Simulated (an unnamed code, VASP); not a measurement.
**Two plane-wave programs on Be2Cl**

Contents of INCAR:

```
ALGO = Normal
EDIFF = 1E-6
EDIFFG = -0.01
ENCUT = 600
GGA = PE
IBRION = 2
ISIF = 3
ISMEAR = 0
LASPH = True
LCHARG = False
LREAL = False
LWAVE = False
NELM = 80
NSW = 100
PREC = Accurate
SIGMA = 0.1
```

KPOINTS

```
k-points
0
Gamma
  12 12 8
```

POSCAR

```
Be2Cl
1.0
    5.0922971622     -1.5606182417      0.0000000000
    5.0922971622      1.5606182417      0.0000000000
   -1.3640430373      0.0000000000      5.2166381671
Be Cl
4 2
Direct
    0.2897298550      0.3234541983      0.1525670041
    0.3234541983      0.2897298550      0.6525670041
    0.6765458017      0.7102701450      0.3474329959
    0.7102701450      0.6765458017      0.8474329959
    0.2852711716      0.7147288284      0.2500000000
    0.7147288284      0.2852711716      0.7500000000
```

Input for the unnamed code:

```yaml
crystal:
  lattice:
    - [5.0922971622, -1.5606182417, 0.0]
    - [5.0922971622, 1.5606182417, 0.0]
    - [-1.3640430373, 0.0, 5.2166381671]
  atoms:
    - { symbol: Be, position: [0.289729855, 0.3234541983, 0.1525670041] }
    - { symbol: Be, position: [0.3234541983, 0.289729855, 0.6525670041] }
    - { symbol: Be, position: [0.6765458017, 0.710270145, 0.3474329959] }
    - { symbol: Be, position: [0.710270145, 0.6765458017, 0.8474329959] }
    - { symbol: Cl, position: [0.2852711716, 0.7147288284, 0.25] }
    - { symbol: Cl, position: [0.7147288284, 0.2852711716, 0.75] }
basis:
  ecutwfc: 420
kpoints:
  mp_grid: { grid: [12, 12, 8] }
hamiltonian:
  xc: pbe
scf:
  occupations: { method: gaussian, width: 0.1 }
output:
  forces: true
  stress: true
  eigenvalues: true
relax:
  adjacent_minimum: "off"
  f_tol: 0.01
  max_steps: 80
  cell: { stress_tol: 0.05 }
```

Change from the starting cell: the structure that the rattled AlB2 type (P6/mmm, No. 191) fell into.

Alike in both runs: task relaxation of cell and atoms; functional PBE; k mesh 12 × 12 × 8; occupations gaussian, width 0.1 eV; no spin polarisation.

```csv
,VASP,unnamed code
version,VASP 6.6.1,unnamed code
potentials or method,"VASP PAW PBE potentials, release 64 (Be, Cl)","scalar-relativistic, plane waves, PAW"
plane-wave cutoff (eV),600,420
valence electrons in the cell,22,22
```

```tsv
	VASP	unnamed code	unnamed code less VASP
gap on the k mesh at the Fermi level, each at its own relaxed structure (eV)	none	none	-
relaxed volume (Å³/atom)	13.84	13.83	-0.008
relaxed length of the cell vector where the two differ most in proportion (Å)	5.350	5.345	-0.0049
```

A gap of «none» marks a metal or a gap that the smearing closes.

Cost of the runs:

|  | unnamed code | VASP |
| --- | --- | --- |
| wall time | 139 s | not given |
| run on | 1 thread | 1 core |
| processor | Arm Neoverse V2 | Intel Xeon Platinum 8559C (Emerald Rapids) |
| launch command | `dft run input.yaml --threads 1 --pin off --max-ram 2560MiB --backend cpu --events-out ev --progress --plain --runs-dir out` | `mpirun -np 1 vasp_std > vasp.out` |

Each run was timed once on a host shared with other jobs, which can slow it. The unnamed code's time covers its whole relaxation, of 5 steps. The unnamed code was a development build. These times show the scale of the cost.
